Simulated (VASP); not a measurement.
Here is a VASP 6.6.1 calculation.

The input INCAR:

```
PREC = Accurate
ENCUT = 520
EDIFF = 1E-6
ISMEAR = -1
SIGMA = 0.05
LREAL = F
LASPH = T
NELM = 100
ALGO = Fast
ISIF = 2
LWAVE = F
LCHARG = T
GGA = PE
LELF = T
LVHAR = T
NBANDS = 10
```

The input KPOINTS:

```
regular mesh
0
Gamma
  10 10 10
```

Contents of POSCAR:

```
Mg
1.0
    1.5926943142      0.9195424911      7.6998773267
   -1.5926943142      0.9195424911      7.6998773267
    0.0000000000     -1.8390849821      7.6998773267
Mg
3
Direct
    0.7780644100      0.7780644100      0.7780644100
    0.2219355900      0.2219355900      0.2219355900
    0.0000000000      0.0000000000      0.0000000000
```

Potentials or basis: VASP PAW PBE potentials, release 64 (Mg).

The run is started by

```bash
$ cat potpaw_PBE.64/Mg/POTCAR > POTCAR
$ mpirun -np 1 vasp_std > vasp.out
```

What does it give for the band gap on the k mesh?

Zero (bands 3 and 4 overlap by 1.73 eV).

What does it give for the largest force?

0.018 eV/Å.

Forces on the atoms (eV/Å):
```
Mg   0.000  0.000 -0.018
Mg   0.000  0.000  0.018
Mg   0.000  0.000  0.000
```

The PBE single point behind this (3 atoms in its input) took 4.3 min of wall time on one MPI rank of Intel Xeon 8259CL. The host was shared with other jobs, which can slow a run.
